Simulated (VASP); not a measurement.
# CF4 in VASP: notebook, part 2 of 3

VASP 6.6.1. The steps go on from the part before.

## Step 3: Single point, LDA

INCAR

```
PREC = Accurate
ENCUT = 1010
EDIFF = 1E-6
ISMEAR = -1
SIGMA = 0.05
LREAL = Auto
LASPH = T
NELM = 120
ALGO = Normal
ISIF = 2
LWAVE = F
LCHARG = F
GGA = CA
NBANDS = 154
GGA_COMPAT = F
```

KPOINTS

```
Automatic mesh
0
Gamma
  1 1 1
```

POSCAR

```
CF4
1.0
    8.9958830000      0.0000000000      0.0000000000
    0.0000000000      8.9958830000      0.0000000000
    0.0000000000      0.0000000000      8.9958830000
C F
8 32
Direct
    0.2868645579      0.1292591289      0.5245399479
    0.3212691850      0.5542535402      0.8970436810
    0.8663518634      0.5559543182      0.8957653184
   -0.0556476779      0.6780657330      0.4272176506
    0.6935728266      0.3536506644      0.2804838613
    0.4814424554      0.8418184185      0.2501811106
    0.1955450065      0.1135074789      0.9459438279
    0.6505309151      0.9891302499      0.6905603374
    0.3635107304      0.2182887439      0.6155704782
    0.3128653407     -0.0119165623      0.5526305756
    0.1403197440      0.1527365351      0.5473059176
    0.3272719309      0.1661315515      0.3937356677
    0.2081730054      0.6360465115      0.9307813363
    0.3817746407      0.4902020180      1.0132079308
    0.2682782780      0.4445366842      0.8054239923
    0.4247387388      0.6292878642      0.8285790289
    0.9089046623      0.6662603326      0.9751127266
    0.9535473060      0.4476269867      0.9105165107
    0.7283665206      0.5183371104      0.9253677488
    0.8702536483      0.5981291664      0.7509546311
    0.0171300583      0.7182952468      0.5489399984
    0.0351049475      0.6100901935      0.3341083916
   -0.1673987979      0.5839115515      0.4610998164
   -0.1128071586      0.7924513914      0.3488707001
    0.6202726292      0.4778519240      0.2850970827
    0.7282887072      0.3256934311      0.4178911620
    0.6089118767      0.2455678892      0.2279709507
    0.8098037736      0.3674013991      0.1943666897
    0.4912914052      0.7363368332      0.1507467360
    0.5905368044      0.8187745439      0.3508716154
    0.4996730171      0.9698992306      0.1862296342
    0.3466585770      0.8404844750      0.3153553687
    0.2917890328      0.2105074066      0.9989791997
    0.1108618242      0.0572261778      1.0525926138
    0.1137520352      0.1865742362      0.8467540096
    0.2676446548      0.0068253444      0.8737552500
    0.6741750643      1.1173111078      0.7635492814
    0.5256737999      0.9338827550      0.7243535737
    0.6651264806      1.0080722482      0.5456496044
    0.7561347785      0.8972104239      0.7378152873
```

Potentials or basis: VASP PAW LDA potentials, release 64 (C_h, F_h).

Launch:

```bash
$ cat potpaw_LDA.64/C_h/POTCAR potpaw_LDA.64/F_h/POTCAR > POTCAR
$ mpirun -np 1 vasp_gam > vasp.out
```

OUTCAR:

```text
PREC = Accurate
   ENCUT = 1010
   EDIFF = 1E-6
   ISMEAR = -1
   LREAL = Auto
   LASPH = T
   NELM = 120
   ISIF = 2
   GGA = CA

 ion  position               nearest neighbor table
   1  0.287  0.129  0.525-  12 1.28  10 1.32   9 1.34  11 1.35
   2  0.321  0.554  0.897-  13 1.29  16 1.30  14 1.31  15 1.37
   3  0.866  0.556  0.896-  18 1.26  17 1.28  19 1.31  20 1.36
   4  0.944  0.678  0.427-  22 1.32  21 1.33  24 1.35  23 1.35
   5  0.694  0.354  0.280-  25 1.30  26 1.30  28 1.31  27 1.32
   6  0.481  0.842  0.250-  31 1.30  29 1.31  32 1.35  30 1.35
   7  0.196  0.114  0.946-  33 1.32  34 1.33  36 1.33  35 1.33
   8  0.651  0.989  0.691-  38 1.27  39 1.32  40 1.33  37 1.34
   9  0.364  0.218  0.616-   1 1.34
  10  0.313  0.988  0.553-   1 1.32
  11  0.140  0.153  0.547-   1 1.35
  12  0.327  0.166  0.394-   1 1.28
  13  0.208  0.636  0.931-   2 1.29
  14  0.382  0.490  0.013-   2 1.31
[... 24 lines left out ...]
  39  0.665  0.008  0.546-   8 1.32
  40  0.756  0.897  0.738-   8 1.33

  LATTYP: Found a simple cubic cell.
 ALAT       =     8.9958830000

  Lattice vectors:

 A1 = (   8.9958830000,   0.0000000000,   0.0000000000)
[... 234 lines left out ...]
 Fermi energy:        -4.5274955389

 k-point     1 :       0.0000    0.0000    0.0000
  band No.  band energies     occupation
      1     -30.9819      2.00000
      2     -30.7841      2.00000
      3     -30.7662      2.00000
      4     -30.7028      2.00000
      5     -30.6558      2.00000
      6     -30.6066      2.00000
[... 132 lines left out ...]
    139       5.9839      0.00000
    140       6.0956      0.00000
 [bands above 140 left out]

------------------------ aborting loop because EDIFF is reached ----------------------------------------

  FORCE on cell =-STRESS in cart. coord.  units (eV):
  Direction    XX          YY          ZZ          XY          YZ          ZX
  --------------------------------------------------------------------------------------
  -------------------------------------------------------------------------------------
  Total        1.7249385      5.8483851      2.1822698     -3.1093367     -0.2824932     -0.6270288
  in kB        3.7962325     12.8710848      4.8027241     -6.8430064     -0.6217090     -1.3799606
  external PRESSURE =       7.1566804 kB  Pullay stress =       0.0000000 kB

 VOLUME and BASIS-vectors are now :
 -----------------------------------------------------------------------------
  energy-cutoff  :     1010.00
  volume of cell :      728.00
      direct lattice vectors                 reciprocal lattice vectors
     8.995883000  0.000000000  0.000000000     0.111161962  0.000000000  0.000000000
     0.000000000  8.995883000  0.000000000     0.000000000  0.111161962  0.000000000
     0.000000000  0.000000000  8.995883000     0.000000000  0.000000000  0.111161962

 POSITION                                       TOTAL-FORCE (eV/Angst)
 -----------------------------------------------------------------------------------
      2.58060      1.16280      4.71870        -1.024036      0.538833      1.953629
      2.89010      4.98600      8.06970        -0.031165     -2.114456     -1.209503
      7.79360      5.00130      8.05820        -1.407471      1.151864     -2.575804
      8.49528      6.09980      3.84320        -0.755112     -0.307666     -0.876611
      6.23930      3.18140      2.52320        -0.634617     -0.208849      0.104475
      4.33100      7.57290      2.25060         0.142144     -0.420806      1.091275
[... 32 lines left out ...]
      5.98340      0.07262      4.90860        -0.191748      0.298029      0.173963
      6.80210      8.07120      6.63730         0.364875     -0.376077     -0.222827
 -----------------------------------------------------------------------------------
    total drift:                               -0.015470     -0.015216      0.003220

  FREE ENERGIE OF THE ION-ELECTRON SYSTEM (eV)
  ---------------------------------------------------
  free  energy   TOTEN  =      -229.5318261267 eV

  energy  without entropy=     -229.5318261267  energy(sigma->0) =     -229.53182613
```

OSZICAR:

```text
N       E                     dE             d eps       ncg     rms          rms(c)
DAV:   1     0.452256655179E+04    0.45226E+04   -0.21269E+05   308   0.271E+03
DAV:   2     0.580943815532E+03   -0.39416E+04   -0.37521E+04   424   0.519E+02
DAV:   3    -0.211340776012E+03   -0.79228E+03   -0.78698E+03   344   0.243E+02
DAV:   4    -0.240491405581E+03   -0.29151E+02   -0.29038E+02   352   0.493E+01
DAV:   5    -0.241875069195E+03   -0.13837E+01   -0.13830E+01   440   0.984E+00    0.264E+01
DAV:   6    -0.229936924690E+03    0.11938E+02   -0.51769E+01   360   0.210E+01    0.122E+01
DAV:   7    -0.229720550994E+03    0.21637E+00   -0.31766E+00   424   0.568E+00    0.665E+00
DAV:   8    -0.229536900110E+03    0.18365E+00   -0.37054E-01   384   0.271E+00    0.920E-01
DAV:   9    -0.229531711326E+03    0.51888E-02   -0.48750E-02   384   0.814E-01    0.314E-01
DAV:  10    -0.229532229087E+03   -0.51776E-03   -0.16817E-02   424   0.489E-01    0.226E-01
DAV:  11    -0.229531764901E+03    0.46419E-03   -0.22553E-03   408   0.220E-01    0.973E-02
DAV:  12    -0.229531815913E+03   -0.51012E-04   -0.13351E-03   376   0.147E-01    0.426E-02
DAV:  13    -0.229531815453E+03    0.46008E-06   -0.17053E-04   360   0.559E-02    0.281E-02
DAV:  14    -0.229531819939E+03   -0.44859E-05   -0.12293E-04   448   0.620E-02    0.165E-02
DAV:  15    -0.229531831093E+03   -0.11154E-04   -0.65344E-05   416   0.495E-02    0.248E-02
DAV:  16    -0.229531824744E+03    0.63489E-05   -0.48034E-05   416   0.352E-02    0.850E-03
DAV:  17    -0.229531825953E+03   -0.12090E-05   -0.14083E-05   360   0.154E-02    0.547E-03
DAV:  18    -0.229531826127E+03   -0.17378E-06   -0.11425E-06   232   0.619E-03
   1 F= -.22953183E+03 E0= -.22953183E+03  d E =-.146427E-10
```

It took 6.9 min on 1 thread of AMD EPYC 7R43 (Zen 3), shared host; peak memory 0.96 GiB.

Results:

```
Free energy            : -229.5318 eV
Pressure               : 0.7 GPa
Largest force          : 3.153 eV/Å
Band gap on the k mesh : 8.57 eV
```

Forces on the atoms (eV/Å):
```
C   -1.024  0.539  1.954
C   -0.031 -2.114 -1.210
C   -1.407  1.152 -2.576
C   -0.755 -0.308 -0.877
C   -0.635 -0.209  0.104
C    0.142 -0.421  1.091
C   -0.055  0.568 -0.886
C    2.607  0.811  0.529
F   -0.162 -0.521  0.516
F    0.155  0.121 -0.003
F    0.860 -0.006 -0.415
F    0.044 -0.052 -2.096
F   -0.479  0.897  0.599
F   -0.171  0.010  0.541
F    0.628  0.819  0.483
F    0.150  0.531 -0.434
F    0.255  1.453  1.302
F    1.683 -2.530  0.632
F   -0.523 -0.130  0.459
F   -0.156 -0.020  0.420
F   -0.622  0.172 -0.935
F    0.380 -0.289  0.272
F    0.887  0.948  0.089
F    0.344 -0.277  1.302
F   -0.926  1.228 -0.754
F    0.872 -0.986  0.886
F   -0.177 -0.178 -0.125
F    0.740  0.017 -0.173
F   -0.280 -0.491 -0.327
F   -1.113  0.236 -0.496
F    0.166  0.803 -0.218
F    0.991 -0.317 -0.327
F    0.123 -0.385  0.594
F    0.429  0.176 -0.376
F   -0.405 -0.352  0.310
F   -0.108 -0.136  0.465
F   -0.490 -0.116 -0.616
F   -2.111 -0.565  0.346
F   -0.192  0.298  0.174
F    0.365 -0.376 -0.223
```

Caveat: the k points lie up to 0.70 Å⁻¹ apart; the atoms stand as in a frame of molecular dynamics.

## Step 4: Single point, LDA

INCAR

```
SYSTEM = CF4
PREC = Accurate
ENCUT = 1010
EDIFF = 1E-6
ISMEAR = -1
SIGMA = 0.05
LREAL = Auto
LASPH = .TRUE.
NELM = 120
ALGO = Normal
ISIF = 2
LWAVE = .FALSE.
LCHARG = .FALSE.
GGA = CA
NBANDS = 154
GGA_COMPAT = .FALSE.
```

KPOINTS

```
Automatic mesh
0
G
  1 1 1
  0 0 0
```

POSCAR

```
CF4
1.0
    8.9958830000      0.0000000000      0.0000000000
    0.0000000000      8.9958830000      0.0000000000
    0.0000000000      0.0000000000      8.9958830000
C F
8 32
Direct
    0.2809840902      0.1318603188      0.5251958035
    0.3061066935      0.5699496092      0.8907296816
    0.8519786218      0.5596893601      0.8949983009
   -0.0575596637      0.6900267600      0.4275066717
    0.6909938691      0.3435793907      0.2895880260
    0.4973163835      0.8310245920      0.2503700860
    0.2014699391      0.0914640619      0.9313704947
    0.6744418530      0.9745569168      0.6869698061
    0.3535061539      0.2238801905      0.6149035064
    0.3169449847     -0.0130837629      0.5435708757
    0.1344948573      0.1405643004      0.5343888977
    0.3155776926      0.1636415236      0.3834087215
    0.1932773025      0.6227515409      0.9628737946
    0.3891002140      0.4932589719      0.9802150606
    0.2656993205      0.4763957023      0.7828247655
    0.3745935780      0.6829902079      0.8252108214
    0.9015123918      0.6700620717      0.9714888466
    0.9385070926      0.4456371876      0.9089268947
    0.7206074156      0.5210161137      0.9344941458
    0.8481768827      0.5940050576      0.7510546769
   -0.0047021510      0.7533557295      0.5539645191
    0.0459988197      0.6342901525      0.3456914680
   -0.1540704787      0.5806433899      0.4704374212
   -0.1353841530      0.7925403209      0.3599757800
    0.6196612384      0.4616778586      0.3340305782
    0.7646497848      0.2879984099      0.4124775745
    0.6035316378      0.2349296895      0.2371418125
    0.7915620957      0.3842202038      0.1889086374
    0.5250290605      0.7277773622      0.1444994338
    0.5775308549      0.8051349712      0.3638219839
    0.5271744864      0.9599835836      0.1910985281
    0.3483927036      0.8280899162      0.2773046292
    0.2882651986      0.1859850778      1.0089615439
    0.1222003443      0.0129170199      1.0320943480
    0.1113287045      0.1681213506      0.8473765166
    0.2817066429      0.0041574574      0.8492218051
    0.6873477567      1.1078178762      0.7427508784
    0.5599672650      0.9087379193      0.7375707310
    0.6633812378      1.0015692734      0.5472392204
    0.7924958562      0.8936754735      0.7154828492
```

Potentials or basis: VASP PAW LDA potentials, release 64 (C_h, F_h).

Launch:

```bash
$ cat potpaw_LDA.64/C_h/POTCAR potpaw_LDA.64/F_h/POTCAR > POTCAR
$ mpirun -np 1 vasp_gam > vasp.out
```

OUTCAR:

```text
SYSTEM = CF4
   PREC = Accurate
   ENCUT = 1010
   EDIFF = 1E-6
   ISMEAR = -1
   LREAL = Auto
   LASPH = .TRUE.
   NELM = 120
   ISIF = 2
   GGA = CA

 ion  position               nearest neighbor table
   1  0.281  0.132  0.525-  11 1.32   9 1.33  12 1.34  10 1.35
   2  0.306  0.570  0.891-  13 1.30  14 1.30  16 1.33  15 1.34
   3  0.852  0.560  0.895-  19 1.28  17 1.29  18 1.29  20 1.33
   4  0.942  0.690  0.428-  22 1.29  24 1.31  21 1.36  23 1.37
   5  0.691  0.344  0.290-  25 1.30  28 1.33  27 1.34  26 1.38
   6  0.497  0.831  0.250-  30 1.27  31 1.30  29 1.35  32 1.36
   7  0.201  0.091  0.931-  36 1.30  35 1.31  33 1.35  34 1.35
   8  0.674  0.975  0.687-  38 1.27  39 1.28  37 1.30  40 1.31
   9  0.354  0.224  0.615-   1 1.33
  10  0.317  0.987  0.544-   1 1.35
  11  0.134  0.141  0.534-   1 1.32
  12  0.316  0.164  0.383-   1 1.34
  13  0.193  0.623  0.963-   2 1.30
  14  0.389  0.493  0.980-   2 1.30
[... 24 lines left out ...]
  39  0.663  0.002  0.547-   8 1.28
  40  0.792  0.894  0.715-   8 1.31

  LATTYP: Found a simple cubic cell.
 ALAT       =     8.9958830000

  Lattice vectors:

 A1 = (   8.9958830000,   0.0000000000,   0.0000000000)
 A2 = (   0.0000000000,   8.9958830000,   0.0000000000)
 A3 = (   0.0000000000,   0.0000000000,   8.9958830000)

Analysis of symmetry for initial positions (statically):
=====================================================================
 Subroutine PRICEL returns:
 Original cell was already a primitive cell.

 Routine SETGRP: Setting up the symmetry group for a
 simple cubic supercell.

 Subroutine GETGRP returns: Found  1 space group operations
 (whereof  1 operations were pure point group operations)
 out of a pool of 48 trial point group operations.

The static configuration has the point symmetry C_1 .

Analysis of symmetry for dynamics (positions and initial velocities):
[... 185 lines left out ...]
  Fermi-wavevector in a.u.,A,eV,Ry     =   1.155521  2.183617 18.166878  1.335228
  Thomas-Fermi vector in A             =   2.292148
   LORBIT       =      0    0 simple, 1 ext, 2 COOP (PROOUT), +10 PAW based schemes
   GGA     = CA    functional components
   LHFCALC =     F    Hartree Fock is set to
   AEXX    =    0.0000 exact exchange contribution
   IVDW    =     0    specifies the selected vdW correction
   LEPSILON=     F    determine dielectric tensor
   LRPA    =     F    only Hartree local field effects (RPA)
 non-spin polarized calculation
  energy-cutoff  :     1010.00
  volume of cell :      728.00
 maximum number of plane-waves:     26462
 NGX is ok and might be reduce to    96
   NGX = 47   NGY = 47   NGZ = 47

 number of electron     255.9999997 magnetization

 Free energy of the ion-electron system (eV)
  ---------------------------------------------------
  ext. energy  EPLUGINS =         0.00000000
  ---------------------------------------------------
  free energy    TOTEN  =      -229.33929166 eV

  energy without entropy =     -229.33929166  energy(sigma->0) =     -229.33929166

 E-fermi :  -4.6342     XC(G=0):  -6.9576

 val. band max:       -5.8670936707   @ k =   0.0000   0.0000   0.0000
 cond. band min:       2.7051725211   @ k =   0.0000   0.0000   0.0000
 fundamental gap:      8.5722661918
 Fermi energy:        -4.6342336376

 k-point     1 :       0.0000    0.0000    0.0000
  band No.  band energies     occupation
      1     -31.0673      2.00000
      2     -30.9167      2.00000
      3     -30.7259      2.00000
      4     -30.6980      2.00000
      5     -30.5631      2.00000
      6     -30.5133      2.00000
[... 132 lines left out ...]
    139       5.9391      0.00000
    140       5.9965      0.00000
 [bands above 140 left out]

------------------------ aborting loop because EDIFF is reached ----------------------------------------

  FORCE on cell =-STRESS in cart. coord.  units (eV):
  Direction    XX          YY          ZZ          XY          YZ          ZX
  --------------------------------------------------------------------------------------
  -------------------------------------------------------------------------------------
  Total        4.4553839     -0.4573050      2.9051908     -3.0556025     -0.7894419     -0.7980476
  in kB        9.8053775     -1.0064336      6.3937233     -6.7247484     -1.7373982     -1.7563376
  external PRESSURE =       5.0642224 kB  Pullay stress =       0.0000000 kB

 VOLUME and BASIS-vectors are now :
 -----------------------------------------------------------------------------
  energy-cutoff  :     1010.00
  volume of cell :      728.00
      direct lattice vectors                 reciprocal lattice vectors
     8.995883000  0.000000000  0.000000000     0.111161962  0.000000000  0.000000000
     0.000000000  8.995883000  0.000000000     0.000000000  0.111161962  0.000000000
     0.000000000  0.000000000  8.995883000     0.000000000  0.000000000  0.111161962

 POSITION                                       TOTAL-FORCE (eV/Angst)
 -----------------------------------------------------------------------------------
      2.52770      1.18620      4.72460        -0.133874     -1.081469     -1.852966
      2.75370      5.12720      8.01290         0.097347     -0.298012     -1.472800
      7.66430      5.03490      8.05130         0.249035     -0.346969     -1.853349
      8.47808      6.20740      3.84580        -1.599344     -0.099832      2.530671
      6.21610      3.09080      2.60510         1.394603     -1.096135      1.292592
      4.47380      7.47580      2.25230        -1.904531     -0.503013     -2.511593
[... 32 lines left out ...]
      5.96770      0.01412      4.92290        -0.249801     -0.701844     -2.739958
      7.12920      8.03940      6.43640         0.609060     -0.248352      0.143931
 -----------------------------------------------------------------------------------
    total drift:                               -0.004006      0.005673      0.007299

  FREE ENERGIE OF THE ION-ELECTRON SYSTEM (eV)
  ---------------------------------------------------
  free  energy   TOTEN  =      -229.3392916576 eV

  energy  without entropy=     -229.3392916575  energy(sigma->0) =     -229.33929166
```

Run time: 4.1 min. Hardware: 1 thread of Intel Xeon 6975P-C (Granite Rapids), shared host; peak memory 0.99 GiB.

Results:

| Quantity | Value |
| --- | --- |
| Free energy | -229.3393 eV |
| Pressure | 0.5 GPa |
| Largest force | 3.192 eV/Å |
| Band gap on the k mesh | 8.57 eV |

Forces on the atoms (eV/Å):
```
C   -0.134 -1.081 -1.853
C    0.097 -0.298 -1.473
C    0.249 -0.347 -1.853
C   -1.599 -0.100  2.531
C    1.395 -1.096  1.293
C   -1.905 -0.503 -2.512
C   -0.285  0.548  1.890
C    1.249  1.089  0.018
F   -0.708 -0.940 -0.255
F    0.228  1.220  0.670
F    0.383  0.481  0.794
F    0.277  0.286  0.588
F   -1.014  0.198  0.430
F    1.045  0.056  0.742
F   -0.551  0.128 -0.034
F    0.515 -0.091  0.370
F    0.290  1.218  0.825
F    1.333 -1.273  0.429
F   -2.039 -0.080  0.845
F    0.028  0.444 -0.093
F    0.256 -0.717 -1.159
F    0.481 -0.001 -0.267
F    1.029  0.715 -0.561
F    0.116  0.192 -0.734
F   -0.766 -0.122 -0.323
F   -0.738  0.373 -1.473
F    0.523  1.278  0.283
F   -0.483 -0.462  0.250
F   -0.129  0.066  0.567
F    0.263 -0.313  1.348
F    0.295  0.813  0.076
F    1.278 -0.227  0.355
F   -0.286 -0.569 -0.581
F    0.530  0.291 -0.858
F   -0.384  0.248 -0.232
F    0.433 -0.503 -0.143
F    0.323  1.121  1.876
F   -1.955 -1.088  0.818
F   -0.250 -0.702 -2.740
F    0.609 -0.248  0.144
```

Levels at points of the mesh, in eV from the valence-band top:
| k point | band 126 | band 127 | band 128 | band 129 | band 130 | band 131 |
| --- | --- | --- | --- | --- | --- | --- |
| (0.00, 0.00, 0.00) | -0.07 | -0.01 | 0.00 | 8.57 | 10.37 | 10.46 |

Caveat: the k points lie up to 0.70 Å⁻¹ apart; the atoms stand as in a frame of molecular dynamics.

[end of part 2 of 3]
